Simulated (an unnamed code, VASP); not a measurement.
**CuO in VASP and in the unnamed code**

File INCAR:

```
SYSTEM = CuO
ALGO = Normal ; EDIFF = 1E-6
ENCUT = 820 ; GGA = PE
GGA_COMPAT = .FALSE. ; ISIF = 2
ISMEAR = -1 ; LASPH = .TRUE.
LCHARG = .FALSE. ; LDAU = .TRUE.
LDAUJ = 0 0 ; LDAUL = 2 -1
LDAUPRINT = 1 ; LDAUTYPE = 2
LDAUU = 6 0 ; LMAXMIX = 4
LREAL = .FALSE. ; LWAVE = .FALSE.
NBANDS = 33 ; NELM = 200
PREC = Accurate ; SIGMA = 0.05
```

File KPOINTS:

```
k-points
0
G
  9 9 5
  0 0 0
```

The input POSCAR:

```
CuO
1.0
    3.2880244300      0.0000000000      0.0000000000
   -1.6440122100      2.8475126800      0.0000000000
    0.0000000000      0.0000000000      5.3850248600
Cu O
2 2
Direct
    0.6666666667      0.3333333333      0.0000000000
    0.3333333333      0.6666666667      0.5000000000
    0.6666666667      0.3333333333      0.6252000000
    0.3333333333      0.6666666667      0.1252000000
```

Contents of input.yaml:

```yaml
crystal:
  lattice:
    - [3.28802443, 0.0, 0.0]
    - [-1.64401221, 2.84751268, 0.0]
    - [0.0, 0.0, 5.38502486]
  atoms:
    - { symbol: Cu, position: [0.6666666667, 0.3333333333, 0.0] }
    - { symbol: Cu, position: [0.3333333333, 0.6666666667, 0.5] }
    - { symbol: O, position: [0.6666666667, 0.3333333333, 0.6252] }
    - { symbol: O, position: [0.3333333333, 0.6666666667, 0.1252] }
hamiltonian:
  xc: pbe
  pseudopotentials: { kind: paw }
  hubbard: { sites: [{ species: Cu, l: d, u_eff: 6.0 }] }
kpoints:
  mp_grid: { grid: [9, 9, 5] }
  band_path:
    path:
      - [[0.0, 0.0, 0.0], [0.5, 0.0, 0.0], [0.3333333333, 0.3333333333, 0.0], [0.0, 0.0, 0.0], [0.0, 0.0, 0.5], [0.5, 0.0, 0.5], [0.3333333333, 0.3333333333, 0.5], [0.0, 0.0, 0.5]]
      - [[0.5, 0.0, 0.5], [0.5, 0.0, 0.0]]
      - [[0.3333333333, 0.3333333333, 0.0], [0.3333333333, 0.3333333333, 0.5]]
    npoints: 14
scf:
  occupations: { method: fermi_dirac, width: 0.05 }
  n_extra_bands: 10
output:
  forces: true
  stress: true
  eigenvalues: true
  fatbands: false
  write_density: true
  write_potential: true
  elf: true
  volumetric_format: npy
```

Alike in both runs: functional PBE; k mesh 9 × 9 × 5; occupations fermi-dirac, width 0.05 eV; no spin polarisation; Hubbard terms Cu d U = 6.0 eV.

|  | VASP | unnamed code |
| --- | --- | --- |
| version | VASP 6.6.1 | unnamed code |
| potentials or method | VASP PAW PBE potentials, release 64 (Cu_sv_GW, O) | unnamed-code PAW |
| plane-wave cutoff (eV) | 820 | 420 |
| valence electrons in the cell | 50 | 50 |
| task | single point | band structure |

The unnamed code gave:

```
gap on the k mesh at the Fermi level (eV)                     : none
pressure (GPa)                                                : -5.6
traceless stress, the component that is largest in VASP (GPa) : 1.31
rms of the force components (eV/Å)                            : 0.039
```

Question: What did VASP give for the same quantities?

Answer: gap on the k mesh at the Fermi level (eV): none; pressure (GPa): -9.4; traceless stress, the component that is largest in VASP (GPa): 1.38; rms of the force components (eV/Å): 0.015.

The programs project onto different local orbitals, so the same U acts differently, and such runs can settle in different states. Atom by atom the forces differ by 0.025 eV/Å (rms over components). A gap of «none» marks a metal or a gap that the smearing closes.

Cost of the runs:

- unnamed code: 11 s of wall time on 2 threads of an Arm Neoverse V1, started by `dft run input.yaml --threads 2 --pin off --max-ram 5632MiB --backend cpu --events-out ev --progress --plain --runs-dir out`.

Each run was timed once on a shared host, so it is rough. A run may also have computed things that aren't shown. The unnamed code was a development build.
